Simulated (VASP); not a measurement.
The system is GaH.

```
Ga H
1.0
     2.68830    0.00000    0.00000
     0.00000    4.40601    0.00000
    -0.24979    0.00000    4.72186
Ga H
2 2
Direct
  0.54521 0.75000 0.29967
  0.45479 0.25000 0.70033
  0.98820 0.75000 0.81554
  0.01180 0.25000 0.18446
```

The cell was generated, and may not be a known phase.

* Program: VASP 6.6.1
* Task: relaxation of cell and atoms
* Functional: PBE
* Potentials or basis: VASP PAW PBE potentials, release 64 (Ga_d, H)
* Cutoff: 600 eV
* k mesh: 5 × 3 × 3
* Occupations: gaussian, width 0.15 eV
* Spin: no spin polarisation

At the start: pressure -4.9 GPa; volume 13.98 Å³/atom.

**Question.** How do energy, volume and symmetry change on relaxing?

**Answer.** Over 32 steps the energy falls by 409.4 meV/atom and the volume is 11.93 Å³/atom (-14.7 %); space group P2_1/m (No. 11, to 0.1 Å) before and after.

Step by step:
```
step  energy change (eV)  largest force (eV/Å)  pressure (GPa)  volume (Å³)
   1              0.0000                0.5194           -4.89        55.93
   2             -0.1924                0.5757           -4.36        52.52
   3             -0.4632                0.6670            3.04        42.90
   4             -0.5858                0.3652            4.94        41.43
   5             -0.5938                0.3791            5.73        41.07
   6             -0.7721                0.4290            3.08        42.67
   7             -0.8275                0.4412            1.68        44.07
   8             -0.8305                0.4511            1.84        44.33
   9             -0.8338                0.4541            1.67        44.82
  10             -0.8979                0.4597           -0.27        46.14
  11             -0.9716                0.5561           -4.44        50.09
  12             -1.0067                0.6086           -4.62        50.10
  13             -1.1180                0.7654           -5.01        50.09
  14             -1.3216                0.7595           -4.25        49.95
  15             -1.2323                1.3968            1.82        49.17
  16             -1.4035                0.6757           -2.95        49.78
  17             -1.5088                0.4058           -0.65        48.13
  18             -1.5396                0.1989            2.06        46.66
  19             -1.5769                0.2084            1.03        47.30
  20             -1.5951                0.2547            0.19        48.00
  21             -1.5961                0.2681            0.21        48.17
  22             -1.6052                0.1255           -0.65        48.40
  23             -1.6053                0.1284           -0.72        48.41
  24             -1.6099                0.1282           -0.18        47.91
  25             -1.6138                0.1282            0.64        47.01
  26             -1.6186                0.0997            0.50        47.09
  27             -1.6274                0.1259            0.24        47.33
  28             -1.6225                0.2753           -0.12        47.82
  29             -1.6287                0.1888            0.28        47.50
  30             -1.6326                0.1194           -0.21        47.74
  31             -1.6346                0.0392           -0.66        48.05
  32             -1.6376                0.0307           -0.30        47.72
```

Final structure:
```xyz
4
Lattice="3.0543 0.0000 -0.2820 0.0000 3.4759 0.0000 -0.7488 0.0000 4.5638" Properties=species:S:1:pos:R:3 pbc="T T T"
Ga    1.7019    2.6069    1.1314
Ga    0.6036    0.8690    3.1505
H     0.0580    2.6069    4.0373
H     2.2475    0.8690    0.2446
```

Caveat: the k points lie up to 0.60 Å⁻¹ apart in the final cell, too coarse for converged energies and pressures of a metal; a cell axis changed by over 15 % at a fixed basis, so the end point is rough.

Run time: the PBE cell relaxation behind this (4 atoms in its input) took 12 min of wall time on one MPI rank of Intel Xeon 8259CL. Launch command: `mpirun -np 1 vasp_std > vasp.out`. The host was shared with other jobs, which can slow a run.
